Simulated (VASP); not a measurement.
Input of a VASP 6.6.1 run:

Contents of INCAR:

```
PREC = Accurate
ENCUT = 600
EDIFF = 1E-6
ISMEAR = 1
SIGMA = 0.05
LREAL = F
LASPH = T
NELM = 120
ALGO = Normal
ISIF = 2
LWAVE = F
LCHARG = F
GGA = PE
NBANDS = 26
GGA_COMPAT = F
```

File KPOINTS:

```
Automatic mesh
0
Gamma
  6 6 3
```

POSCAR

```
ZnO
1.0
    3.2793817438      0.0000000000      0.0000000000
   -1.6396908719      2.8400278988      0.0000000000
    0.0000000000      0.0000000000      5.2915731378
Zn O
2 2
Direct
    0.3333333333      0.6666666667      0.4999109336
    0.6666666667      0.3333333333     -0.0000890664
    0.6666666667      0.3333333333      0.3790990664
    0.3333333333      0.6666666667      0.8790990664
```

Potentials or basis: VASP PAW PBE potentials, release 64 (Zn, O).

Launch:

```console
$ cat potpaw_PBE.64/Zn/POTCAR potpaw_PBE.64/O/POTCAR > POTCAR
$ mpirun -np 1 vasp_std > vasp.out
```

Question: Predict the pressure.

Answer: 0.8 GPa.

Question: Estimate the band gap on the k mesh.

Answer: 0.73 eV.

Caveat: semilocal functionals underestimate gaps, and a narrow one can read as zero.

**Experimental background.**

“Electronic structure of alkaline earth and post-transition metal oxides”, 2009, arxiv:0908.1581 quotes, for a bulk crystal of ZnO: band gap 3.37 eV.

Against the measured gap of ZnO, 3.37 eV (quoted in “Electronic structure of alkaline earth and post-transition metal oxides”, 2009, arxiv:0908.1581), the calculated 0.73 eV is off by -2.64 eV. So large a miss can be the level of theory's own, or it may mean another phase, state or a wrong row. The value is that of PBE, without temperature or zero-point motion. Semilocal functionals fall short of measured gaps as a rule.

The PBE single point behind this (4 atoms in its input) took 24 s of wall time on one MPI rank of Intel Xeon 8481C. The host was shared with other jobs, which can slow a run.
